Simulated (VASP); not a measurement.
# AcTe (P1) in VASP: single point with PBE

Aim: the single point of AcTe with PBE.

Program: VASP 6.6.1. These are calculated values, not measurements. Logs are shortened: lines on timing, memory, paths and dates and some standing lists are left out, and cuts for length are marked.

## (1) The cell of the first run

The typed cell holds 2 atoms: a = 4.034 Å, b = 4.103 Å, c = 4.098 Å, α = 90.29°, β = 90.38°, γ = 90.01°.

## (2) Single point, PBE (atoms moved at random and the cell strained at random)

INCAR

```
  ALGO = Normal
  EDIFF = 1E-7
  ENCUT = 520
  GGA = PE
  ISIF = 2
  ISMEAR = 0
  LASPH = True
  LCHARG = False
  LREAL = False
  LWAVE = False
  NBANDS = 16
  NELM = 100
  PREC = Accurate
  SIGMA = 0.05
```

KPOINTS

```
k-points
0
Gamma
  10 10 10
```

POSCAR

```
AcTe
1.0
    4.0343225356     -0.0002013082     -0.0133170647
   -0.0002013082      4.1030525943     -0.0104819389
   -0.0133170647     -0.0104819389      4.0980516289
Ac Te
1 1
Direct
   -0.0157863231      0.0280423275     -0.0100237891
    0.5157863231      0.4719576725      0.5100237891
```

Potentials or basis: VASP PAW PBE potentials, release 64 (Ac, Te).

On the command line:

```bash
$ cat potpaw_PBE.64/Ac/POTCAR potpaw_PBE.64/Te/POTCAR > POTCAR
$ mpirun -np 1 vasp_std > vasp.out
```

OUTCAR:

```text
EDIFF = 1E-7
   ENCUT = 520
   GGA = PE
   ISIF = 2
   ISMEAR = 0
   LASPH = True
   LREAL = False
   NELM = 100
   PREC = Accurate

 ion  position               nearest neighbor table
   1  0.984  0.028  0.990-   2 3.28   2 3.38   2 3.45   2 3.52   2 3.54   2 3.66
   2  0.516  0.472  0.510-   1 3.28   1 3.38   1 3.45   1 3.52   1 3.54   1 3.66

  LATTYP: Found a triclinic cell.
 ALAT       =     5.7318108473
 B/A-ratio  =     0.7038516496
 C/A-ratio  =     0.7158411360
 COS(alpha) =     0.0000905283
 COS(beta)  =     0.0037188252
 COS(gamma) =     0.6991683432

  Lattice vectors:

 A1 = (  -4.0210054709,   0.0106832471,  -4.0847345642)
 A2 = (  -4.0343225356,   0.0002013082,   0.0133170647)
 A3 = (  -0.0002013082,   4.1030525943,  -0.0104819389)

Analysis of symmetry for initial positions (statically):
=====================================================================
 Subroutine PRICEL returns:
 Original cell was already a primitive cell.

 Routine SETGRP: Setting up the symmetry group for a
 triclinic supercell.

 Subroutine GETGRP returns: Found  1 space group operations
 (whereof  1 operations were pure point group operations)
 out of a pool of  2 trial point group operations.

The static configuration has the point symmetry C_1 .

Analysis of symmetry for dynamics (positions and initial velocities):
=====================================================================
 Subroutine PRICEL returns:
 Original cell was already a primitive cell.

 Routine SETGRP: Setting up the symmetry group for a
 triclinic supercell.

 Subroutine GETGRP returns: Found  1 space group operations
 (whereof  1 operations were pure point group operations)
 out of a pool of  2 trial point group operations.

The dynamic configuration has the point symmetry C_1 .

 Subroutine INISYM returns: Found  1 space group operations
 (whereof  1 operations are pure point group operations),
 and found     1 'primitive' translations

----------------------------------------------------------------------------------------

                                     Primitive cell

  volume of cell :      67.8340

  direct lattice vectors                    reciprocal lattice vectors
     4.034322536 -0.000201308 -0.013317065     0.247875751  0.000014219  0.000805536
    -0.000201308  4.103052594 -0.010481939     0.000014219  0.243722574  0.000623436
    -0.013317065 -0.010481939  4.098051629     0.000805536  0.000623436  0.244022612

  length of vectors
     4.034344520  4.103065988  4.098086672     0.247877061  0.243723371  0.244024738

  position of ions in fractional coordinates (direct lattice)
     0.984213677  0.028042328  0.989976211
     0.515786323  0.471957672  0.510023789

  ion indices of the primitive-cell ions
   primitive index   ion index
                 1           1
                 2           2

----------------------------------------------------------------------------------------

 KPOINTS: k-points

Automatic generation of k-mesh.
 Grid dimensions read from file:
 generate k-points for:   10   10   10

 Generating k-lattice:

  Cartesian coordinates                     Fractional coordinates (reciprocal lattice)
     0.024787575  0.000001422  0.000080554     0.100000000  0.000000000  0.000000000
     0.000001422  0.024372257  0.000062344     0.000000000  0.100000000  0.000000000
     0.000080554  0.000062344  0.024402261    -0.000000000  0.000000000  0.100000000

  Length of vectors
     0.024787706  0.024372337  0.024402474

  Shift w.r.t. Gamma in fractional coordinates (k-lattice)
     0.000000000  0.000000000  0.000000000

 Subroutine IBZKPT returns following result:
 ===========================================

 Found    504 irreducible k-points:

 Following reciprocal coordinates:
            Coordinates               Weight
  0.000000  0.000000  0.000000      1.000000
  0.100000 -0.000000 -0.000000      2.000000
  0.200000 -0.000000 -0.000000      2.000000
  0.300000 -0.000000  0.000000      2.000000
  0.400000 -0.000000 -0.000000      2.000000
  0.500000  0.000000 -0.000000      1.000000
[... 16 lines left out ...]
 -0.400000  0.200000  0.000000      2.000000
 -0.300000  0.200000 -0.000000      2.000000
 [... further k-points ...]
   k-points           NKPTS =    504   k-points in BZ     NKDIM =    504   number of bands    NBANDS=     16
   number of dos      NEDOS =    301   number of ions     NIONS =      2
   total plane-waves  NPLWV =  28800
   dimension x,y,z NGX =    30 NGY =   32 NGZ =   30
   dimension x,y,z NGXF=    60 NGYF=   64 NGZF=   60
   ions per type =               1   1
   NGX,Y,Z   is equivalent  to a cutoff of  12.36, 12.97, 12.17 a.u.
   NGXF,Y,Z  is equivalent  to a cutoff of  24.72, 25.93, 24.34 a.u.
 SYSTEM =  unknown system
   PREC   = accura    normal or accurate (medium, high low for compatibility)
   ISTART =      0    job   : 0-new  1-cont  2-samecut
   ICHARG =      2    charge: 1-file 2-atom 10-const
   ISPIN  =      1    spin polarized calculation?
   LNONCOLLINEAR =      F non collinear calculations
   LSORBIT =      F    spin-orbit coupling
   LASPH  =      T    aspherical Exc in radial PAW
   ENCUT  =  520.0 eV  38.22 Ry    6.18 a.u.   7.50  7.63  7.62*2*pi/ulx,y,z
   NELM   =    100;   NELMIN=  2; NELMDL= -5     # of ELM steps
   EDIFF  = 0.1E-06   stopping-criterion for ELM
   LREAL  =      F    real-space projection
   EDIFFG = 0.1E-05   stopping-criterion for IOM
   NSW    =      0    number of steps for IOM
   IBRION =     -1    ionic relax: 0-MD 1-quasi-New 2-CG
   NFREE  =      0    steps in history (QN), initial steepest desc. (CG)
   ISIF   =      2    stress and relaxation
   ISYM   =      2    0-nonsym 1-usesym 2-fastsym
   POTIM  = 0.5000    time-step for ionic-motion
   TEBEG  =    0.0;   TEEND  =   0.0 temperature during run
   PSTRESS=    0.0 pullay stress
   NELECT =      17.0000    total number of electrons
   NUPDOWN=      -1.0000    fix difference up-down
   EMIN   =  10.00;   EMAX   =-10.00  energy-range for DOS
[... 5 lines left out ...]
     AMIX     =   0.40;   BMIX     =  1.00
     AMIX_MAG =   1.60;   BMIX_MAG =  1.00
  volume/ion in A,a.u.               =      33.92       228.88
  Fermi-wavevector in a.u.,A,eV,Ry     =   1.032148  1.950477 14.494685  1.065329
  Thomas-Fermi vector in A             =   2.166331
   LORBIT       =      0    0 simple, 1 ext, 2 COOP (PROOUT), +10 PAW based schemes
   GGA     = PE    functional components
   LHFCALC =     F    Hartree Fock is set to
   AEXX    =    0.0000 exact exchange contribution
   IVDW    =     0    specifies the selected vdW correction
   LEPSILON=     F    determine dielectric tensor
   LRPA    =     F    only Hartree local field effects (RPA)
 non-spin polarized calculation
 Gauss-broadening in eV      SIGMA  =   0.05
  energy-cutoff  :      520.00
  volume of cell :       67.83
 maximum number of plane-waves:      1844
   NGX = 15   NGY = 15   NGZ = 15

 number of electron      17.0000002 magnetization

 Free energy of the ion-electron system (eV)
  ---------------------------------------------------
  ext. energy  EPLUGINS =         0.00000000
  ---------------------------------------------------
  free energy    TOTEN  =        -9.86792712 eV

  energy without entropy =       -9.86470641  energy(sigma->0) =       -9.86631677

 E-fermi :   8.0369     XC(G=0):  -9.9161

 val. band max:        8.0366873981   @ k =   0.5000  -0.2000   0.4000
 cond. band min:       8.0396119806   @ k =  -0.3000   0.1000   0.4000
 fundamental gap:      0.0029245825
 Fermi energy:         8.0369154964

 k-point     1 :       0.0000    0.0000    0.0000
  band No.  band energies     occupation
      1     -27.8752      2.00000
      2      -7.4732      2.00000
      3      -7.4493      2.00000
      4      -7.3941      2.00000
      5      -4.1993      2.00000
      6       5.7500      2.00000
[... 8 lines left out ...]
     15      11.9898      0.00000
     16      12.0144      0.00000

 k-point     2 :       0.1000   -0.0000   -0.0000
  band No.  band energies     occupation
      1     -27.8725      2.00000
      2      -7.5220      2.00000
      3      -7.4434      2.00000
      4      -7.4393      2.00000
      5      -4.0805      2.00000
      6       5.4400      2.00000
[... 8 lines left out ...]
     15      11.8538      0.00000
     16      12.3585      0.00000

 k-point     3 :       0.2000   -0.0000   -0.0000
  band No.  band energies     occupation
      1     -27.8654      2.00000
      2      -7.7642      2.00000
      3      -7.4269      2.00000
      4      -7.4178      2.00000
      5      -3.7834      2.00000
      6       4.3921      2.00000
[... 8 lines left out ...]
     15      11.7024      0.00000
     16      12.7291      0.00000

 k-point     4 :       0.3000   -0.0000    0.0000
  band No.  band energies     occupation
      1     -27.8565      2.00000
      2      -8.0352      2.00000
      3      -7.3978      2.00000
      4      -7.3895      2.00000
      5      -3.4242      2.00000
      6       3.4160      2.00000
[... 8 lines left out ...]
     15      11.8593      0.00000
     16      12.6455      0.00000

 k-point     5 :       0.4000   -0.0000   -0.0000
  band No.  band energies     occupation
      1     -27.8494      2.00000
      2      -8.2332      2.00000
      3      -7.3735      2.00000
      4      -7.3664      2.00000
      5      -3.1232      2.00000
      6       2.7284      2.00000
[... 8 lines left out ...]
     15      12.2347      0.00000
     16      12.4860      0.00000

 k-point     6 :       0.5000    0.0000   -0.0000
  band No.  band energies     occupation
      1     -27.8466      2.00000
      2      -8.3048      2.00000
      3      -7.3641      2.00000
      4      -7.3575      2.00000
      5      -3.0024      2.00000
      6       2.4762      2.00000
[... 8 lines left out ...]
     15      12.3483      0.00000
     16      12.4719      0.00000

 k-point     7 :       0.0000    0.1000    0.0000
  band No.  band energies     occupation
      1     -27.8730      2.00000
      2      -7.5622      2.00000
      3      -7.4457      2.00000
      4      -7.3874      2.00000
      5      -4.0871      2.00000
      6       5.2613      2.00000
[... 8 lines left out ...]
     15      11.8099      0.00000
     16      12.3079      0.00000

 k-point     8 :       0.1000    0.1000   -0.0000
  band No.  band energies     occupation
      1     -27.8703      2.00000
      2      -7.5695      2.00000
      3      -7.4729      2.00000
      4      -7.4347      2.00000
      5      -3.9821      2.00000
      6       5.1378      2.00000
[... 8 lines left out ...]
     15      12.0139      0.00000
     16      12.4206      0.00000

 k-point     9 :       0.2000    0.1000   -0.0000
  band No.  band energies     occupation
      1     -27.8632      2.00000
      2      -7.7560      2.00000
      3      -7.4985      2.00000
      4      -7.4135      2.00000
      5      -3.7177      2.00000
      6       4.3702      2.00000
[... 8 lines left out ...]
     15      12.1991      0.00000
     16      12.6573      0.00000
[... 172 lines left out ...]
 k-point    19 :       0.2000    0.2000   -0.0000
  band No.  band energies     occupation
      1     -27.8575      2.00000
      2      -7.7845      2.00000
      3      -7.6296      2.00000
      4      -7.3957      2.00000
      5      -3.5516      2.00000
      6       4.1270      2.00000
[... 8 lines left out ...]
     15      12.4043      0.00000
     16      12.7360      0.00000

 k-point    20 :       0.3000    0.2000   -0.0000
  band No.  band energies     occupation
      1     -27.8488      2.00000
      2      -7.9730      2.00000
      3      -7.6396      2.00000
      4      -7.3694      2.00000
      5      -3.3434      2.00000
      6       3.6257      2.00000
[... 8 lines left out ...]
     15      12.2319      0.00000
     16      12.6942      0.00000

 k-point    21 :       0.4000    0.2000   -0.0000
  band No.  band energies     occupation
      1     -27.8417      2.00000
      2      -8.1519      2.00000
      3      -7.6040      2.00000
      4      -7.3479      2.00000
      5      -3.1810      2.00000
      6       3.1829      2.00000
[... 8 lines left out ...]
     15      11.8160      0.00000
     16      12.9277      0.00000

 k-point    22 :       0.5000    0.2000    0.0000
  band No.  band energies     occupation
      1     -27.8390      2.00000
      2      -8.2190      2.00000
      3      -7.5884      2.00000
      4      -7.3396      2.00000
      5      -3.1181      2.00000
      6       3.0144      2.00000
[... 8 lines left out ...]
     15      11.7726      0.00000
     16      12.9280      0.00000

 k-point    23 :      -0.4000    0.2000    0.0000
  band No.  band energies     occupation
      1     -27.8417      2.00000
      2      -8.1536      2.00000
      3      -7.6029      2.00000
      4      -7.3478      2.00000
      5      -3.1766      2.00000
      6       3.1727      2.00000
[... 8 lines left out ...]
     15      11.7630      0.00000
     16      12.9376      0.00000

 k-point    24 :      -0.3000    0.2000   -0.0000
  band No.  band energies     occupation
      1     -27.8488      2.00000
      2      -7.9774      2.00000
      3      -7.6363      2.00000
      4      -7.3693      2.00000
      5      -3.3367      2.00000
      6       3.6107      2.00000
[... 8 lines left out ...]
     15      12.1203      0.00000
     16      12.7544      0.00000

 [... further k-points ...]

------------------------ aborting loop because EDIFF is reached ----------------------------------------

  FORCE on cell =-STRESS in cart. coord.  units (eV):
  Direction    XX          YY          ZZ          XY          YZ          ZX
  --------------------------------------------------------------------------------------
  -------------------------------------------------------------------------------------
  Total        0.5709916      0.0824695      0.2927333     -0.4394636     -0.2484606      0.2354495
  in kB       13.4862947      1.9478541      6.9140918    -10.3797246     -5.8684115      5.5611011
  external PRESSURE =       7.4494136 kB  Pullay stress =       0.0000000 kB

 VOLUME and BASIS-vectors are now :
 -----------------------------------------------------------------------------
  energy-cutoff  :      520.00
  volume of cell :       67.83
      direct lattice vectors                 reciprocal lattice vectors
     4.034322536 -0.000201308 -0.013317065     0.247875751  0.000014219  0.000805536
    -0.000201308  4.103052594 -0.010481939     0.000014219  0.243722574  0.000623436
    -0.013317065 -0.010481939  4.098051629     0.000805536  0.000623436  0.244022612

 POSITION                                       TOTAL-FORCE (eV/Angst)
 -----------------------------------------------------------------------------------
      3.95745      0.10448      4.04357         0.402370     -0.647341      0.260258
      2.07396      1.93102      2.07829        -0.402370      0.647341     -0.260258
 -----------------------------------------------------------------------------------
    total drift:                               -0.000101      0.000002     -0.000017

  FREE ENERGIE OF THE ION-ELECTRON SYSTEM (eV)
  ---------------------------------------------------
  free  energy   TOTEN  =        -9.8679271230 eV

  energy  without entropy=       -9.8647064095  energy(sigma->0) =       -9.86631677
```

Run time: 3.5 min. Hardware: 1 thread of Intel Xeon 6975P-C (Granite Rapids), shared host; peak memory 0.74 GiB.

What came out:

* Free energy: -9.8679 eV
* Pressure: 0.7 GPa
* Largest force: 0.805 eV/Å
* Band gap on the k mesh: zero (an odd number of electrons rules out a gap without spin polarisation)

Forces on the atoms (eV/Å):
```
Ac   0.402 -0.647  0.260
Te  -0.402  0.647 -0.260
```

Caveat: the cell differs from its parent crystal (atoms moved at random and the cell strained at random); spin-orbit coupling is left out, which moves the levels of the heavy elements; an odd number of electrons without spin polarisation forces a metal; a magnetic or distorted state may lie lower.
